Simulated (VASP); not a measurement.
# I (Cmce) in VASP: single point with PBE

Aim: the single point of I with PBE.

Program: VASP 6.6.1. These are calculated values, not measurements. Logs are shortened: lines on timing, memory, paths and dates and some standing lists are left out, and cuts for length are marked.

## (1) The cell of the first run

The structure is orthorhombic, space group Cmce (No. 64). The conventional cell has a = 9.023 Å, b = 4.618 Å, c = 9.821 Å, α = 90.00°, β = 90.00°, γ = 90.00°. Within 3.7 Å of I (site symmetry m) lie 3 I at 2.81 to 3.41 Å.

## (2) Single point, PBE

File INCAR:

```
SYSTEM = I
ALGO     = Normal         ! electronic algorithm
EDIFF    = 1E-6           ! SCF threshold, eV
ENCUT    = 520            ! plane-wave cutoff, eV
GGA      = PE             ! functional
ISIF     = 2              ! what is computed and relaxed
ISMEAR   = 0              ! smearing method
LASPH    = .TRUE.         ! aspherical terms in the spheres
LCHARG   = .FALSE.        ! write CHGCAR
LREAL    = .FALSE.        ! projectors in reciprocal space
LWAVE    = .FALSE.        ! write WAVECAR
NBANDS   = 22             ! bands
NELM     = 80             ! most SCF steps
PREC     = Accurate       ! precision mode
SIGMA    = 0.05           ! smearing width, eV
```

File KPOINTS:

```
k-points
0
G
  10 10 4
  0 0 0
```

File POSCAR:

```
I
1.0
    4.5113921105     -2.3087772847      0.0000000000
    4.5113921105      2.3087772847      0.0000000000
    0.0000000000      0.0000000000      9.8211832019
I
4
Direct
    0.8403675357      0.1596324643      0.1219852030
    0.1596324643      0.8403675357      0.8780147970
    0.3403675357      0.6596324643      0.3780147970
    0.6596324643      0.3403675357      0.6219852030
```

Potentials or basis: VASP PAW PBE potentials, release 64 (I).

Started as:

```console
cat potpaw_PBE.64/I/POTCAR > POTCAR
mpirun -np 1 vasp_std > vasp.out
```

OUTCAR:

```text
SYSTEM = I
   EDIFF = 1E-6
   ENCUT = 520
   GGA = PE
   ISIF = 2
   ISMEAR = 0
   LASPH = .TRUE.
   LREAL = .FALSE.
   NELM = 80
   PREC = Accurate

 ion  position               nearest neighbor table
   1  0.840  0.160  0.122-   2 2.81   3 3.41   3 3.41
   2  0.160  0.840  0.878-   1 2.81   4 3.41   4 3.41
   3  0.340  0.660  0.378-   4 2.81   1 3.41   1 3.41
   4  0.660  0.340  0.622-   3 2.81   2 3.41   2 3.41

  LATTYP: Found a base centered orthorhombic cell.
 ALAT       =     4.6175545694
 B/A-ratio  =     1.9540178866
 C/A-ratio  =     2.1269230400

  Lattice vectors:

 A1 = (  -4.5113921105,  -2.3087772847,   0.0000000000)
 A2 = (   4.5113921105,  -2.3087772847,   0.0000000000)
 A3 = (   0.0000000000,   0.0000000000,   9.8211832019)

Analysis of symmetry for initial positions (statically):
=====================================================================
 Subroutine PRICEL returns:
 Original cell was already a primitive cell.

 Routine SETGRP: Setting up the symmetry group for a
 base centered orthorhombic supercell.

 Subroutine GETGRP returns: Found  8 space group operations
 (whereof  4 operations were pure point group operations)
 out of a pool of  8 trial point group operations.

The static configuration has the point symmetry C_2h.
 The point group associated with its full space group is D_2h.

Analysis of symmetry for dynamics (positions and initial velocities):
=====================================================================
 Subroutine PRICEL returns:
 Original cell was already a primitive cell.

 Routine SETGRP: Setting up the symmetry group for a
 base centered orthorhombic supercell.

 Subroutine GETGRP returns: Found  8 space group operations
 (whereof  4 operations were pure point group operations)
 out of a pool of  8 trial point group operations.

The dynamic configuration has the point symmetry C_2h.
 The point group associated with its full space group is D_2h.

 Subroutine INISYM returns: Found  8 space group operations
 (whereof  4 operations are pure point group operations),
 and found     1 'primitive' translations

----------------------------------------------------------------------------------------

                                     Primitive cell

  volume of cell :     204.5910

  direct lattice vectors                    reciprocal lattice vectors
     4.511392111 -2.308777285  0.000000000     0.110830535 -0.216564847  0.000000000
     4.511392111  2.308777285  0.000000000     0.110830535  0.216564847  0.000000000
     0.000000000  0.000000000  9.821183202     0.000000000  0.000000000  0.101820726

  length of vectors
     5.067850760  5.067850760  9.821183202     0.243277086  0.243277086  0.101820726

  position of ions in fractional coordinates (direct lattice)
     0.840367536  0.159632464  0.121985203
     0.159632464  0.840367536  0.878014797
     0.340367536  0.659632464  0.378014797
     0.659632464  0.340367536  0.621985203

  ion indices of the primitive-cell ions
   primitive index   ion index
                 1           1
                 2           2
                 3           3
                 4           4

----------------------------------------------------------------------------------------

 KPOINTS: k-points

Automatic generation of k-mesh.
 Grid dimensions read from file:
 generate k-points for:   10   10    4

 Generating k-lattice:

  Cartesian coordinates                     Fractional coordinates (reciprocal lattice)
     0.011083053 -0.021656485  0.000000000     0.100000000  0.000000000  0.000000000
     0.011083053  0.021656485  0.000000000     0.000000000  0.100000000  0.000000000
     0.000000000  0.000000000  0.025455181     0.000000000  0.000000000  0.250000000

  Length of vectors
     0.024327709  0.024327709  0.025455181

  Shift w.r.t. Gamma in fractional coordinates (k-lattice)
     0.000000000  0.000000000  0.000000000

 Subroutine IBZKPT returns following result:
 ===========================================

 Found     93 irreducible k-points:

 Following reciprocal coordinates:
            Coordinates               Weight
  0.000000  0.000000  0.000000      1.000000
  0.100000  0.000000  0.000000      4.000000
  0.200000  0.000000  0.000000      4.000000
  0.300000  0.000000  0.000000      4.000000
  0.400000  0.000000  0.000000      4.000000
  0.500000  0.000000  0.000000      2.000000
[... 16 lines left out ...]
  0.300000  0.300000  0.000000      2.000000
  0.400000  0.300000  0.000000      4.000000
 [... further k-points ...]
   k-points           NKPTS =     93   k-points in BZ     NKDIM =     93   number of bands    NBANDS=     22
   number of dos      NEDOS =    301   number of ions     NIONS =      4
   total plane-waves  NPLWV = 128000
   dimension x,y,z NGX =    40 NGY =   40 NGZ =   80
   dimension x,y,z NGXF=    80 NGYF=   80 NGZF=  160
   ions per type =               4
   NGX,Y,Z   is equivalent  to a cutoff of  13.12, 13.12, 13.54 a.u.
   NGXF,Y,Z  is equivalent  to a cutoff of  26.24, 26.24, 27.08 a.u.
 SYSTEM =  I
   PREC   = accura    normal or accurate (medium, high low for compatibility)
   ISTART =      0    job   : 0-new  1-cont  2-samecut
   ICHARG =      2    charge: 1-file 2-atom 10-const
   ISPIN  =      1    spin polarized calculation?
   LNONCOLLINEAR =      F non collinear calculations
   LSORBIT =      F    spin-orbit coupling
   LASPH  =      T    aspherical Exc in radial PAW
   ENCUT  =  520.0 eV  38.22 Ry    6.18 a.u.   9.42  9.42 18.26*2*pi/ulx,y,z
   NELM   =     80;   NELMIN=  2; NELMDL= -5     # of ELM steps
   EDIFF  = 0.1E-05   stopping-criterion for ELM
   LREAL  =      F    real-space projection
   EDIFFG = 0.1E-04   stopping-criterion for IOM
   NSW    =      0    number of steps for IOM
   IBRION =     -1    ionic relax: 0-MD 1-quasi-New 2-CG
   NFREE  =      0    steps in history (QN), initial steepest desc. (CG)
   ISIF   =      2    stress and relaxation
   ISYM   =      2    0-nonsym 1-usesym 2-fastsym
   POTIM  = 0.5000    time-step for ionic-motion
   TEBEG  =    0.0;   TEEND  =   0.0 temperature during run
   PSTRESS=    0.0 pullay stress
   NELECT =      28.0000    total number of electrons
   NUPDOWN=      -1.0000    fix difference up-down
   EMIN   =  10.00;   EMAX   =-10.00  energy-range for DOS
   EFERMI =   0.00;   METHOD = LEGACY
   ISMEAR =     0;   SIGMA  =   0.05  broadening in eV -4-tet -1-fermi 0-gaus
   EFERMI_NEDOS =   21; number of points for ismear=-14 and -15
   IALGO  =     38    algorithm
   IMIX   =      4    mixing-type and parameters
     AMIX     =   0.40;   BMIX     =  1.00
     AMIX_MAG =   1.60;   BMIX_MAG =  1.00
  volume/ion in A,a.u.               =      51.15       345.16
  Fermi-wavevector in a.u.,A,eV,Ry     =   0.843656  1.594279  9.684019  0.711755
  Thomas-Fermi vector in A             =   1.958559
   LORBIT       =      0    0 simple, 1 ext, 2 COOP (PROOUT), +10 PAW based schemes
   GGA     = PE    functional components
   LHFCALC =     F    Hartree Fock is set to
   AEXX    =    0.0000 exact exchange contribution
   IVDW    =     0    specifies the selected vdW correction
   LEPSILON=     F    determine dielectric tensor
   LRPA    =     F    only Hartree local field effects (RPA)
 non-spin polarized calculation
 Gauss-broadening in eV      SIGMA  =   0.05
  energy-cutoff  :      520.00
  volume of cell :      204.59
 maximum number of plane-waves:      5557
 NGX is ok and might be reduce to    40

 number of electron      28.0000000 magnetization

 Free energy of the ion-electron system (eV)
  ---------------------------------------------------
  ext. energy  EPLUGINS =         0.00000000
  ---------------------------------------------------
  free energy    TOTEN  =        -6.09328702 eV

  energy without entropy =       -6.09328702  energy(sigma->0) =       -6.09328702

 E-fermi :   1.3309     XC(G=0):  -7.1264

 val. band max:        1.0692309970   @ k =   0.0000   0.0000   0.0000
 cond. band min:       2.0960258317   @ k =   0.5000   0.4000   0.0000
 fundamental gap:      1.0267948347
 Fermi energy:         1.3308507185

 k-point     1 :       0.0000    0.0000    0.0000
  band No.  band energies     occupation
      1     -12.1450      2.00000
      2     -11.4985      2.00000
      3     -10.6178      2.00000
      4      -9.4966      2.00000
      5      -3.1936      2.00000
      6      -1.9247      2.00000
[... 14 lines left out ...]
     21       8.4999      0.00000
     22       8.7812      0.00000

 k-point     2 :       0.1000    0.0000    0.0000
  band No.  band energies     occupation
      1     -12.1149      2.00000
      2     -11.4944      2.00000
      3     -10.5953      2.00000
      4      -9.5342      2.00000
      5      -3.1918      2.00000
      6      -2.0238      2.00000
[... 14 lines left out ...]
     21       8.5098      0.00000
     22       8.8093      0.00000

 k-point     3 :       0.2000    0.0000    0.0000
  band No.  band energies     occupation
      1     -12.0294      2.00000
      2     -11.4884      2.00000
      3     -10.5301      2.00000
      4      -9.6404      2.00000
      5      -3.2065      2.00000
      6      -2.3532      2.00000
[... 14 lines left out ...]
     21       8.1588      0.00000
     22       8.5804      0.00000
[... 476 lines left out ...]
 k-point    23 :       0.3000    0.3000    0.0000
  band No.  band energies     occupation
      1     -12.1043      2.00000
      2     -11.4699      2.00000
      3     -10.5825      2.00000
      4      -9.4892      2.00000
      5      -3.1497      2.00000
      6      -1.9690      2.00000
[... 14 lines left out ...]
     21       8.3172      0.00000
     22       8.3897      0.00000

 k-point    24 :       0.4000    0.3000    0.0000
  band No.  band energies     occupation
      1     -12.0682      2.00000
      2     -11.4628      2.00000
      3     -10.5548      2.00000
      4      -9.5275      2.00000
      5      -3.1439      2.00000
      6      -2.0725      2.00000
[... 14 lines left out ...]
     21       8.2826      0.00000
     22       8.4824      0.00000

 [... further k-points ...]

------------------------ aborting loop because EDIFF is reached ----------------------------------------

  FORCE on cell =-STRESS in cart. coord.  units (eV):
  Direction    XX          YY          ZZ          XY          YZ          ZX
  --------------------------------------------------------------------------------------
  -------------------------------------------------------------------------------------
  Total        0.0145330     -0.0352577     -0.0747327      0.0000000      0.0000000      0.0000000
  in kB        0.1138101     -0.2761076     -0.5852412      0.0000000      0.0000000      0.0000000
  external PRESSURE =      -0.2491796 kB  Pullay stress =       0.0000000 kB

 VOLUME and BASIS-vectors are now :
 -----------------------------------------------------------------------------
  energy-cutoff  :      520.00
  volume of cell :      204.59
      direct lattice vectors                 reciprocal lattice vectors
     4.511392111 -2.308777285  0.000000000     0.110830535 -0.216564847  0.000000000
     4.511392111  2.308777285  0.000000000     0.110830535  0.216564847  0.000000000
     0.000000000  0.000000000  9.821183202     0.000000000  0.000000000  0.101820726

 POSITION                                       TOTAL-FORCE (eV/Angst)
 -----------------------------------------------------------------------------------
      4.51139     -1.57167      1.19804         0.000000     -0.010241     -0.013052
      4.51139      1.57167      8.62314         0.000000      0.010241      0.013052
      4.51139      0.73711      3.71255         0.000000     -0.010241      0.013052
      4.51139     -0.73711      6.10863         0.000000      0.010241     -0.013052
 -----------------------------------------------------------------------------------
    total drift:                                0.000000     -0.000000     -0.000000

  FREE ENERGIE OF THE ION-ELECTRON SYSTEM (eV)
  ---------------------------------------------------
  free  energy   TOTEN  =        -6.0932870187 eV

  energy  without entropy=       -6.0932870187  energy(sigma->0) =       -6.09328702
```

Wall time 4 min (1 thread of Intel Xeon 6975P-C (Granite Rapids), shared host); peak memory 0.54 GiB.

Results:

```
Free energy            : -6.0933 eV
Pressure               : 0.0 GPa
Largest force          : 0.017 eV/Å
Band gap on the k mesh : 1.03 eV (least direct gap 1.08 eV)
```

Forces on the atoms (eV/Å):
```
I    0.000 -0.010 -0.013
I    0.000  0.010  0.013
I    0.000 -0.010  0.013
I    0.000  0.010 -0.013
```

Levels at points of the mesh, in eV from the valence-band top:
| k point | band 12 | band 13 | band 14 | band 15 | band 16 | band 17 |
| --- | --- | --- | --- | --- | --- | --- |
| (0.00, 0.00, 0.00) | -0.78 | -0.59 | 0.00 | 1.08 | 1.87 | 4.64 |
| (0.50, 0.00, 0.00) | -1.42 | -0.71 | -0.71 | 2.15 | 2.15 | 5.50 |
| (0.50, 0.50, 0.00) | -1.32 | -0.63 | -0.14 | 1.06 | 1.80 | 5.20 |
| (0.00, 0.00, 0.50) | -0.88 | -0.30 | -0.30 | 1.29 | 1.29 | 5.08 |
| (0.50, 0.00, 0.50) | -0.74 | -0.02 | -0.02 | 1.39 | 1.39 | 5.84 |
| (0.50, 0.50, 0.50) | -0.94 | -0.69 | -0.69 | 1.26 | 1.26 | 6.14 |

Caveat: spin-orbit coupling is left out, which moves the levels of the heavy elements.
